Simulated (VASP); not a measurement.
Crystal: Fe.

```xyz
1
Lattice="0.0000 1.8058 1.8058 1.8058 0.0000 1.8058 1.8058 1.8058 0.0000" Properties=species:S:1:pos:R:3 pbc="T T T"
Fe    0.0000    0.0000    0.0000
```

| Property | Result |
| --- | --- |
| Program | VASP 6.6.1 |
| Task | relaxation of cell and atoms |
| Functional | LDA |
| Potentials or basis | VASP PAW LDA potentials, release 64 (Fe) |
| Cutoff | 600 eV |
| k mesh | 15 × 15 × 15 |
| Occupations | fermi-dirac, width 0.1 eV |
| Spin | no spin polarisation |

At the start: pressure -43.2 GPa; volume 11.78 Å³/atom.

Question: Where does the relaxation end?

Answer: Over 5 steps the energy falls by 356.6 meV/atom and the volume is 9.60 Å³/atom (-18.5 %); space group Fm-3m (No. 225, to 0.05 Å).

Step by step:
| step | energy change (eV) | largest force (eV/Å) | pressure (GPa) | volume (Å³) |
| --- | --- | --- | --- | --- |
| 1 | 0.0000 | 0.0000 | -43.22 | 11.78 |
| 2 | 0.7952 | 0.0000 | 196.99 | 7.15 |
| 3 | -0.3537 | 0.0000 | -5.59 | 9.77 |
| 4 | -0.3563 | 0.0000 | -2.02 | 9.66 |
| 5 | -0.3566 | 0.0000 | -0.01 | 9.60 |

Final structure:
```
Fe
1.0
     0.00000    1.68691    1.68691
     1.68691    0.00000    1.68691
     1.68691    1.68691    0.00000
Fe
1
Direct
  0.00000 0.00000 0.00000
```

Caveat: the volume moved by over 15 % at a fixed basis, so the end points are rough; the run has no spin polarisation.

Cost: the LDA cell relaxation behind this took 72 s of wall time on one MPI rank of AMD EPYC 7R13. The command was `mpirun -np 1 vasp_std > vasp.out`. The host was shared with other jobs, which can slow a run.
